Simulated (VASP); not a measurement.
**SnTe: single point with PBE**

Crystal: SnTe.

```xyz
2
Lattice="0.0000 3.2067 3.2067 3.2067 0.0000 3.2067 3.2067 3.2067 0.0000" Properties=species:S:1:pos:R:3 pbc="T T T"
Sn    0.0000    0.0000    0.0000
Te    3.2067    3.2067    3.2067
```

* Program: VASP 6.6.1
* Task: single point
* Functional: PBE
* Potentials or basis: VASP PAW PBE potentials, release 64 (Sn_d, Te)
* Cutoff: 500 eV
* k mesh: 8 × 8 × 8
* Occupations: gaussian, width 0.01 eV
* Spin: no spin polarisation
* Dipole correction: no
* Further INCAR settings: ALGO = Normal; EDIFF = 1e-06; NBANDS = 17

- Pressure: -0.1 GPa
- Band gap on the k mesh: 0.06 eV

Levels at points of the mesh, in eV from the valence-band top:
| k point | band 8 | band 9 | band 10 | band 11 | band 12 | band 13 |
| --- | --- | --- | --- | --- | --- | --- |
| (0.00, 0.00, 0.00) | -1.99 | -1.99 | -1.99 | 3.25 | 3.25 | 3.25 |
| (0.50, 0.00, 0.00) | -1.67 | -1.67 | 0.00 | 0.06 | 0.46 | 0.46 |
| (0.50, 0.50, 0.00) | -5.20 | -3.48 | -3.48 | 2.39 | 4.68 | 4.68 |

Run time: 17 s on 1 thread of Intel Xeon 8481C (shared host), peak memory 0.22 GiB.

Caveat: semilocal functionals underestimate gaps, and a narrow one can read as zero; spin-orbit coupling is left out, which moves the levels of the heavy elements. A k mesh can miss the band edges.
